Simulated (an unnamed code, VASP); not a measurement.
**Mo3As in VASP and in the unnamed code**

```
Mo As
1.0
     5.45417    0.00000    0.00000
    -2.72709    4.72345    0.00000
     0.00000    0.00000    4.77551
Mo As
6 2
Direct
  0.83294 0.66588 0.25000
  0.16706 0.83294 0.75000
  0.66588 0.83294 0.75000
  0.33412 0.16706 0.25000
  0.83294 0.16706 0.25000
  0.16706 0.33412 0.75000
  0.33333 0.66667 0.25000
  0.66667 0.33333 0.75000
```

Change from the starting cell: species swapped into the MoRh3 type (P6_3/mmc, No. 194).

Alike in both runs: functional PBE; k mesh 6 × 6 × 4; occupations gaussian, width 0.1 eV; no spin polarisation.

The unnamed code relaxed the structure, and its values are those at the end. VASP's run is a single point on that final structure, the one shown.

```csv
,VASP,unnamed code
version,VASP 6.6.1,unnamed code
potentials or method,"VASP PAW PBE potentials, release 64 (Mo_sv, As)","scalar-relativistic, plane waves, PAW"
plane-wave cutoff (eV),520,420
valence electrons in the cell,94,114
```

```tsv
	VASP	unnamed code	unnamed code less VASP
gap on the k mesh at the Fermi level (eV)	none	none	-
pressure (GPa)	0.5	0.0	-0.49
rms of the force components (eV/Å)	0.005	0.003	-0.0020
```

A gap of «none» marks a metal or a gap that the smearing closes. VASP's potentials hold 94 valence electrons a cell and the unnamed code's 114, so a difference there can come from the potentials and not from the codes.

Time and hardware:

|  | VASP | unnamed code |
| --- | --- | --- |
| wall time | not given | 44 s |
| run on | 1 core | 1 thread |
| processor | Intel Xeon Platinum 8488C (Sapphire Rapids) | Arm Neoverse V1 |
| launch command | `mpirun -np 1 vasp_std > vasp.out` | `dft run input.yaml --threads 1 --pin off --max-ram 2560MiB --backend cpu --events-out ev --progress --plain --runs-dir out` |

Each run was timed once on a shared host, so it is rough. The unnamed code's time covers its whole relaxation, of 4 steps. The unnamed code was a development build. These times show the scale of the cost.
